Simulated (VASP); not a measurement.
# Rb (Im-3m) in VASP: a series of runs, part 3 of 3

VASP 6.6.1. The steps go on from the part before.

### 6 Relaxation of cell and atoms, r2SCAN

This run uses another cell than the first one, of 87.81 Å³/atom.

POSCAR

```
Rb
1.0
    2.8000000000      2.8000000000      2.8000000000
   -2.8000000000      2.8000000000      2.8000000000
   -2.8000000000     -2.8000000000      2.8000000000
Rb
1
Direct
    0.0000000000      0.0000000000      0.0000000000
```

INCAR.step1

```
SYSTEM = Rb
PREC = Accurate ; ENCUT = 600
ISMEAR = 1 ; SIGMA = 0.1
LREAL = .FALSE. ; LASPH = .TRUE.
NELM = 80 ; GGA = PE
ALGO = Normal ; EDIFF = 1E-4
LWAVE = .TRUE. ; LCHARG = .FALSE.
```

INCAR.step2

```
SYSTEM = Rb
PREC = Accurate ; ENCUT = 600
EDIFF = 1E-7 ; ISMEAR = 1
SIGMA = 0.1 ; LREAL = .FALSE.
LASPH = .TRUE. ; NELM = 80
ALGO = Normal ; ISIF = 3
LWAVE = .FALSE. ; LCHARG = .FALSE.
METAGGA = R2SCAN ; LMIXTAU = .TRUE.
IBRION = 2 ; NSW = 80
EDIFFG = -0.02 ; ISTART = 1
```

KPOINTS

```
regular mesh
0
G
  7 7 7
  0 0 0
```

Potentials or basis: VASP PAW PBE potentials, release 64 (Rb_sv).

Run with:

```
$ cat potpaw_PBE.64/Rb_sv/POTCAR > POTCAR
$ cp INCAR.step1 INCAR
$ mpirun -np 1 vasp_std > vasp.out
$ cp INCAR.step2 INCAR
$ mpirun -np 1 vasp_std > vasp.out
```

OUTCAR:

```text
SYSTEM = Rb
   PREC = Accurate
   ENCUT = 600
   EDIFF = 1E-7
   ISMEAR = 1
   LREAL = .FALSE.
   LASPH = .TRUE.
   NELM = 80
   ISIF = 3
   METAGGA = R2SCAN
   IBRION = 2
   NSW = 80
   EDIFFG = -0.02
   ISTART = 1

 ion  position               nearest neighbor table
   1  0.000  0.000  0.000-

  LATTYP: Found a body centered cubic cell.
 ALAT       =     5.6000000000

  Lattice vectors:

 A1 = (   2.8000000000,  -2.8000000000,  -2.8000000000)
 A2 = (   2.8000000000,   2.8000000000,   2.8000000000)
 A3 = (  -2.8000000000,  -2.8000000000,   2.8000000000)

Analysis of symmetry for initial positions (statically):
=====================================================================
 Subroutine PRICEL returns:
 Original cell was already a primitive cell.

 Routine SETGRP: Setting up the symmetry group for a
 body centered cubic supercell.

 Subroutine GETGRP returns: Found 48 space group operations
 (whereof 48 operations were pure point group operations)
 out of a pool of 48 trial point group operations.

The static configuration has the point symmetry O_h .

Analysis of symmetry for dynamics (positions and initial velocities):
=====================================================================
 Subroutine PRICEL returns:
 Original cell was already a primitive cell.

 Routine SETGRP: Setting up the symmetry group for a
 body centered cubic supercell.

 Subroutine GETGRP returns: Found 48 space group operations
 (whereof 48 operations were pure point group operations)
 out of a pool of 48 trial point group operations.

The dynamic configuration has the point symmetry O_h .

 Subroutine INISYM returns: Found 48 space group operations
 (whereof 48 operations are pure point group operations),
 and found     1 'primitive' translations

----------------------------------------------------------------------------------------

                                     Primitive cell

  volume of cell :      87.8080

  direct lattice vectors                    reciprocal lattice vectors
     2.800000000  2.800000000  2.800000000     0.178571429  0.000000000  0.178571429
    -2.800000000  2.800000000  2.800000000    -0.178571429  0.178571429  0.000000000
    -2.800000000 -2.800000000  2.800000000     0.000000000 -0.178571429  0.178571429

  length of vectors
     4.849742261  4.849742261  4.849742261     0.252538136  0.252538136  0.252538136

  position of ions in fractional coordinates (direct lattice)
     0.000000000  0.000000000  0.000000000

  ion indices of the primitive-cell ions
   primitive index   ion index
                 1           1

----------------------------------------------------------------------------------------

 KPOINTS: regular mesh

Automatic generation of k-mesh.
 Grid dimensions read from file:
 generate k-points for:    7    7    7

 Generating k-lattice:

  Cartesian coordinates                     Fractional coordinates (reciprocal lattice)
     0.025510204  0.000000000  0.025510204     0.142857143  0.000000000  0.000000000
    -0.025510204  0.025510204  0.000000000     0.000000000  0.142857143  0.000000000
     0.000000000 -0.025510204  0.025510204     0.000000000  0.000000000  0.142857143

  Length of vectors
     0.036076877  0.036076877  0.036076877

  Shift w.r.t. Gamma in fractional coordinates (k-lattice)
     0.000000000  0.000000000  0.000000000

 Subroutine IBZKPT returns following result:
 ===========================================

 Found     20 irreducible k-points:

 Following reciprocal coordinates:
            Coordinates               Weight
  0.000000  0.000000  0.000000      1.000000
  0.142857  0.000000  0.000000     12.000000
  0.285714  0.000000  0.000000     12.000000
  0.428571  0.000000  0.000000     12.000000
  0.285714  0.142857  0.000000     24.000000
  0.428571  0.142857  0.000000     48.000000
[... 12 lines left out ...]
 -0.428571  0.428571  0.285714      8.000000
  0.428571  0.428571  0.428571      6.000000
   k-points           NKPTS =     20   k-points in BZ     NKDIM =     20   number of bands    NBANDS=      8
   number of dos      NEDOS =    301   number of ions     NIONS =      1
   total plane-waves  NPLWV =  64000
   dimension x,y,z NGX =    40 NGY =   40 NGZ =   40
   dimension x,y,z NGXF=    80 NGYF=   80 NGZF=   80
   ions per type =               1
   NGX,Y,Z   is equivalent  to a cutoff of  13.71, 13.71, 13.71 a.u.
   NGXF,Y,Z  is equivalent  to a cutoff of  27.42, 27.42, 27.42 a.u.
 SYSTEM =  Rb
   PREC   = accura    normal or accurate (medium, high low for compatibility)
   ISTART =      1    job   : 0-new  1-cont  2-samecut
   ICHARG =      0    charge: 1-file 2-atom 10-const
   ISPIN  =      1    spin polarized calculation?
   LNONCOLLINEAR =      F non collinear calculations
   LSORBIT =      F    spin-orbit coupling
   LASPH  =      T    aspherical Exc in radial PAW
   ENCUT  =  600.0 eV  44.10 Ry    6.64 a.u.   9.69  9.69  9.69*2*pi/ulx,y,z
   NELM   =     80;   NELMIN=  2; NELMDL=  0     # of ELM steps
   EDIFF  = 0.1E-06   stopping-criterion for ELM
   LREAL  =      F    real-space projection
   EDIFFG = -.2E-01   stopping-criterion for IOM
   NSW    =     80    number of steps for IOM
   IBRION =      2    ionic relax: 0-MD 1-quasi-New 2-CG
   NFREE  =      1    steps in history (QN), initial steepest desc. (CG)
   ISIF   =      3    stress and relaxation
   ISYM   =      2    0-nonsym 1-usesym 2-fastsym
   POTIM  = 0.5000    time-step for ionic-motion
   TEBEG  =    0.0;   TEEND  =   0.0 temperature during run
   PSTRESS=    0.0 pullay stress
   NELECT =       9.0000    total number of electrons
   NUPDOWN=      -1.0000    fix difference up-down
   EMIN   =  10.00;   EMAX   =-10.00  energy-range for DOS
   EFERMI =   0.00;   METHOD = LEGACY
   ISMEAR =     1;   SIGMA  =   0.10  broadening in eV -4-tet -1-fermi 0-gaus
   EFERMI_NEDOS =   21; number of points for ismear=-14 and -15
   IALGO  =     38    algorithm
   IMIX   =      4    mixing-type and parameters
     AMIX     =   0.40;   BMIX     =  1.00
     AMIX_MAG =   1.60;   BMIX_MAG =  1.00
  volume/ion in A,a.u.               =      87.81       592.56
  Fermi-wavevector in a.u.,A,eV,Ry     =   0.766145  1.447804  7.986323  0.586978
  Thomas-Fermi vector in A             =   1.866420
   LORBIT       =      0    0 simple, 1 ext, 2 COOP (PROOUT), +10 PAW based schemes
   METAGGA = R2SCAN    functional components
   LHFCALC =     F    Hartree Fock is set to
   AEXX    =    0.0000 exact exchange contribution
   IVDW    =     0    specifies the selected vdW correction
   LEPSILON=     F    determine dielectric tensor
   LRPA    =     F    only Hartree local field effects (RPA)
 conjugate gradient relaxation of ions
 non-spin polarized calculation
 Methfessel and Paxton  Order N= 1 SIGMA  =   0.10
  energy-cutoff  :      600.00
  volume of cell :       87.81
 maximum number of plane-waves:      2946
   NGX = 19   NGY = 19   NGZ = 19

--------------------------------------- Ionic step        1  -------------------------------------------

 number of electron       9.0000000 magnetization

 Free energy of the ion-electron system (eV)
  ---------------------------------------------------
  ext. energy  EPLUGINS =         0.00000000
  ---------------------------------------------------
  free energy    TOTEN  =       -13.91587565 eV

  energy without entropy =      -13.91559338  energy(sigma->0) =      -13.91578156

------------------------ aborting loop because EDIFF is reached ----------------------------------------

  FORCE on cell =-STRESS in cart. coord.  units (eV):
  Direction    XX          YY          ZZ          XY          YZ          ZX
  --------------------------------------------------------------------------------------
  -------------------------------------------------------------------------------------
  Total        0.1246111      0.1246111      0.1246111      0.0000000      0.0000000      0.0000000
  in kB        2.2737008      2.2737008      2.2737008      0.0000000      0.0000000      0.0000000
  external PRESSURE =       2.2737008 kB  Pullay stress =       0.0000000 kB
[... 20 lines left out ...]
  energy  without entropy=      -13.9155933813  energy(sigma->0) =      -13.91578156

--------------------------------------- Ionic step        2  -------------------------------------------

 number of electron       9.0000000 magnetization

 E-fermi :   0.0888     XC(G=0):  -5.7676

 val. band max:        0.0458117966   @ k =   0.4286   0.2857   0.1429
 cond. band min:       0.2284464967   @ k =   0.4286   0.1429   0.1429
 fundamental gap:      0.1826347002
 Fermi energy:         0.0887615072

 k-point     1 :       0.0000    0.0000    0.0000
  band No.  band energies     occupation
      1     -29.9584      2.00000
      2     -13.4459      2.00000
      3     -13.4459      2.00000
      4     -13.4459      2.00000
      5      -2.0025      2.00000
      6       4.2415      0.00000
      7       4.2415      0.00000
      8       4.2415      0.00000
[... 239 lines left out ...]
  energy  without entropy=      -13.9175457501  energy(sigma->0) =      -13.91773442

--------------------------------------- Ionic step        3  -------------------------------------------

 number of electron       9.0000000 magnetization

 Free energy of the ion-electron system (eV)
  ---------------------------------------------------
  ext. energy  EPLUGINS =         0.00000000
  ---------------------------------------------------
  free energy    TOTEN  =       -13.92041868 eV

  energy without entropy =      -13.92014304  energy(sigma->0) =      -13.92032680

 E-fermi :  -0.0287     XC(G=0):  -5.6372

 val. band max:       -0.0729079689   @ k =   0.4286   0.2857   0.1429
 cond. band min:       0.1080735002   @ k =   0.4286   0.1429   0.1429
 fundamental gap:      0.1809814691
 Fermi energy:        -0.0286939510

 k-point     1 :       0.0000    0.0000    0.0000
  band No.  band energies     occupation
      1     -30.1042      2.00000
      2     -13.5963      2.00000
      3     -13.5963      2.00000
      4     -13.5963      2.00000
      5      -2.0531      2.00000
      6       4.0739      0.00000
      7       4.0739      0.00000
      8       4.0739      0.00000
[... 235 lines left out ...]
  FREE ENERGIE OF THE ION-ELECTRON SYSTEM (eV)
  ---------------------------------------------------
  free  energy   TOTEN  =       -13.9204186802 eV

  energy  without entropy=      -13.9201430439  energy(sigma->0) =      -13.92032680

 reached required accuracy - stopping structural energy minimisation
```

OUTCAR.step1:

```text
SYSTEM = Rb
   PREC = Accurate
   ENCUT = 600
   ISMEAR = 1
   LREAL = .FALSE.
   LASPH = .TRUE.
   NELM = 80
[... 429 lines left out ...]
 -----------------------------------------------------------------------------------
      0.00000      0.00000      0.00000         0.000000      0.000000      0.000000
 -----------------------------------------------------------------------------------
    total drift:                                0.000000     -0.000000     -0.000000

  FREE ENERGIE OF THE ION-ELECTRON SYSTEM (eV)
  ---------------------------------------------------
  free  energy   TOTEN  =        -0.9368897147 eV

  energy  without entropy=       -0.9368869172  energy(sigma->0) =       -0.93688878
```

Wall time 4.8 min (1 thread of AMD EPYC 7R43 (Zen 3), shared host); peak memory 0.23 GiB.

Results:

```yaml
Free_energy: -13.9204 eV
Relaxed_volume: 94.20 Å³/atom
Relaxed_cell: a = 4.965 Å, b = 4.965 Å, c = 4.965 Å, α = 70.53°, β = 109.47°, γ = 70.53°
Space_group_after_relaxing_to_0.1_Å: Im-3m (No. 229)
Energy_gained_by_relaxing: 4.5 meV/atom
Ionic_steps: 3
Pressure_after_relaxing: 0.0 GPa
Band_gap_on_the_k_mesh: zero (an odd number of electrons rules out a gap without spin polarisation)
```

Step by step:
```tsv
step	energy change (eV)	largest force (eV/Å)	pressure (GPa)	volume (Å³)
1	0.0000	0.0000	0.23	87.81
2	-0.0020	0.0000	0.17	89.40
3	-0.0045	0.0000	0.01	94.20
```

Final structure:
```
Rb
1.0
     2.86639    2.86639    2.86639
    -2.86639    2.86639    2.86639
    -2.86639   -2.86639    2.86639
Rb
1
Direct
  0.00000 0.00000 0.00000
```

Caveat: the PAW data sets were made with another functional, which shifts forces and pressure a little.

### 7 Relaxation of cell and atoms, r2SCAN, target pressure 15 GPa, at which the enthalpy is minimised

This run uses another cell than the first one, of 87.81 Å³/atom.

POSCAR is that of step 6.

INCAR.step1

```
SYSTEM = Rb
  ALGO = Normal
  EDIFF = 1E-4
  ENCUT = 600
  GGA = PE
  ISMEAR = 1
  LASPH = .TRUE.
  LCHARG = .FALSE.
  LREAL = .FALSE.
  LWAVE = .TRUE.
  NELM = 80
  PREC = Accurate
  SIGMA = 0.1
```

INCAR.step2

```
SYSTEM = Rb
  ALGO = Normal
  EDIFF = 1E-6
  EDIFFG = -0.02
  ENCUT = 600
  IBRION = 2
  ISIF = 3
  ISMEAR = 1
  ISTART = 1
  LASPH = .TRUE.
  LCHARG = .FALSE.
  LMIXTAU = .TRUE.
  LREAL = .FALSE.
  LWAVE = .FALSE.
  METAGGA = R2SCAN
  NELM = 80
  NSW = 80
  PREC = Accurate
  PSTRESS = 150.0
  SIGMA = 0.1
```

KPOINTS

```
k-points
0
G
  7 7 7
  0 0 0
```

Run with:

```
$ cat potpaw_PBE.64/Rb_sv/POTCAR > POTCAR
$ cp INCAR.step1 INCAR
$ mpirun -np 1 vasp_std > vasp.out
$ cp INCAR.step2 INCAR
$ mpirun -np 1 vasp_std > vasp.out
```

Wall time 19 min (1 thread of AMD EPYC 7R43 (Zen 3), shared host); peak memory 0.24 GiB.

Results (log left out):

```
Free energy                                                : -12.4841 eV
Relaxed volume                                             : 33.33 Å³/atom
Relaxed cell                                               : a = 3.511 Å, b = 3.511 Å, c = 3.511 Å, α = 70.53°, β = 109.47°, γ = 70.53°
Space group after relaxing (to 0.1 Å)                      : Im-3m (No. 229)
Energy change on relaxing (the run minimises the enthalpy) : +1431.8 meV/atom
Ionic steps                                                : 18
Pressure after relaxing                                    : 15.0 GPa
Band gap on the k mesh                                     : zero (an odd number of electrons rules out a gap without spin polarisation)
```

The path:
```csv
step,energy change (eV),largest force (eV/Å),pressure (GPa),volume (Å³)
1,0.0000,0.0000,0.23,87.81
2,3.3663,0.0000,43.32,19.87
3,1.5246,0.0000,15.86,32.37
4,1.4460,0.0000,15.13,33.18
5,1.3752,0.0000,14.36,33.95
6,1.3762,0.0000,14.38,33.93
7,1.3790,0.0000,14.40,33.90
8,1.3790,0.0000,14.40,33.90
9,1.3791,0.0000,14.40,33.90
10,1.3793,0.0000,14.40,33.90
11,1.3796,0.0000,14.38,33.90
12,1.3803,0.0000,14.43,33.89
13,1.3816,0.0000,14.44,33.87
14,1.3842,0.0000,14.46,33.85
15,1.3895,0.0000,14.52,33.79
16,1.4002,0.0000,14.65,33.67
17,1.4217,0.0000,14.89,33.44
18,1.4318,0.0000,14.99,33.33
```

Final structure:
```xyz
1
Lattice="2.0273 2.0273 2.0273 -2.0273 2.0273 2.0273 -2.0273 -2.0273 2.0273" Properties=species:S:1:pos:R:3 pbc="T T T"
Rb    0.0000    0.0000    4.0546
```

Levels at points of the mesh, in eV from the Fermi level:
```
           k point  band 1  band 2  band 3  band 4  band 5  band 6  band 7  band 8
(0.00, 0.00, 0.00)  -30.66  -13.34  -13.34  -13.34   -2.95    4.48    4.48    4.48
```

Caveat: the cell is relaxed towards a set pressure, so the run minimises the enthalpy, not the energy; the volume moved by over 15 % at a fixed basis, so the end points are rough; the PAW data sets were made with another functional, which shifts forces and pressure a little.

### 8 Summary

| task | cell | cutoff (eV) | gap on the mesh (eV) | pressure (GPa) |
| --- | --- | --- | --- | --- |
| single point | a = 2.908 Å, angles 70.5, 109.5, 70.5°, 1 atom | 520 | none | 46.2 |
| single point | a = 3.054 Å, angles 70.5, 109.5, 70.5°, 1 atom | 520 | none | 30.5 |
| single point | a = 3.508 Å, angles 70.5, 109.5, 70.5°, 1 atom | 520 | none | 15.1 |
| single point | a = 4.960 Å, angles 70.5, 109.5, 70.5°, 1 atom | 520 | none | 0.0 |
| relaxation of cell and atoms | relaxed from a = 4.850 Å, angles 70.5, 109.5, 70.5°, 1 atom | 600 | none | 0.0 |
| relaxation of cell and atoms | relaxed to 15 GPa from a = 4.850 Å, angles 70.5, 109.5, 70.5°, 1 atom | 600 | none | 15.0 |

Alike in all rows: level r2SCAN; potentials or basis VASP PAW PBE potentials, release 64 (Rb_sv); no spin polarisation; k mesh 7 × 7 × 7; smearing methfessel-paxton 0.1 eV.

Caveats: some runs use coarse meshes; the PAW data sets were made with another functional, which shifts forces and pressure a little; the cell stands under pressure (at least some runs); the cell is relaxed towards a set pressure, so the run minimises the enthalpy, not the energy (at least some runs); the volume moved by over 15 % at a fixed basis, so the end points are rough (at least some runs).

Total energies depend on the potentials used, so only differences within one code and one set of settings carry meaning.

The gap in the log of VASP goes by the Fermi energy; the results here count the filled bands.